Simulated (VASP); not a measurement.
A run of VASP 6.6.1 is set up as follows.

INCAR

```
SYSTEM = Zr2ZnN2
  ALGO = Normal
  EDIFF = 1E-6
  ENCUT = 520
  GGA = PE
  ISIF = 2
  ISMEAR = 0
  LASPH = .True.
  LCHARG = .True.
  LELF = .True.
  LREAL = .False.
  LVHAR = .True.
  LWAVE = .False.
  NBANDS = 31
  NELM = 60
  PREC = Accurate
  SIGMA = 0.1
```

File KPOINTS:

```
k-points
0
Gamma
  12 12 6
  0 0 0
```

POSCAR

```
Zr2ZnN2
1.0
    2.1969637117     -2.5758939427      0.0000000000
    2.1969637117      2.5758939427      0.0000000000
    0.0000000000      0.0000000000      6.7336398593
Zr Zn N
2 1 2
Direct
    0.0000000000      0.0000000000      0.2923355527
    0.0000000000      0.0000000000      0.7076644473
    0.5000000000      0.5000000000      0.0000000000
    0.5000000000      0.0000000000      0.5000000000
    0.0000000000      0.5000000000      0.5000000000
```

Potentials or basis: VASP PAW PBE potentials, release 64 (Zr_sv, Zn, N).

Command:

```console
$ cat potpaw_PBE.64/Zr_sv/POTCAR potpaw_PBE.64/Zn/POTCAR potpaw_PBE.64/N/POTCAR > POTCAR
$ mpirun -np 1 vasp_std > vasp.out
```

(1) Estimate the largest force.

(2) Estimate the pressure.

(3) Estimate the band gap on the k mesh.

## Answers

(1) 0.018 eV/Å.

(2) 0.1 GPa.

(3) zero (bands 23 and 24 overlap by 1.83 eV).

The PBE single point behind this (5 atoms in its input) needed 3.8 min on one MPI rank of AMD EPYC 9R45 (Zen 5). The host was shared with other jobs, which can slow a run.
